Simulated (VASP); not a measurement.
Crystal: Li.

```xyz
1
Lattice="-1.7550 1.7550 1.7550 1.7550 -1.7550 1.7550 1.7550 1.7550 -1.7550" Properties=species:S:1:pos:R:3 pbc="T T T"
Li    0.0000    0.0000    0.0000
```

```yaml
Program: VASP 6.6.1
Task: relaxation of volume and atoms at fixed shape
Functional: PBE
Potentials_or_basis: VASP PAW PBE potentials, release 64 (Li_sv)
Cutoff: 750 eV
k_mesh: 19 × 19 × 19
Occupations: methfessel-paxton, width 0.1 eV
Spin: no spin polarisation
```

At the start: pressure -0.9 GPa; volume 21.62 Å³/atom.

Q: Where does the relaxation end?

A: Over 4 steps the energy falls by 4.5 meV/atom and the volume is 20.15 Å³/atom (-6.8 %); space group Im-3m (No. 229, to 0.1 Å) before and after.

Step by step:
```tsv
step	energy change (eV)	largest force (eV/Å)	pressure (GPa)	volume (Å³)
1	0.0000	0.0000	-0.92	21.62
2	-0.0020	0.0000	-0.71	21.23
3	-0.0044	0.0000	-0.09	20.28
4	-0.0045	0.0000	0.00	20.15
```

Final structure:
```xyz
1
Lattice="-1.7142 1.7142 1.7142 1.7142 -1.7142 1.7142 1.7142 1.7142 -1.7142" Properties=species:S:1:pos:R:3 pbc="T T T"
Li    0.0000    0.0000    0.0000
```

Timing: the PBE cell relaxation behind this took 57 s (wall time) on one MPI rank of Intel Xeon 8259CL. Launch command: `mpirun -np 1 vasp_std > vasp.out`. The host was shared, so the time is rough.
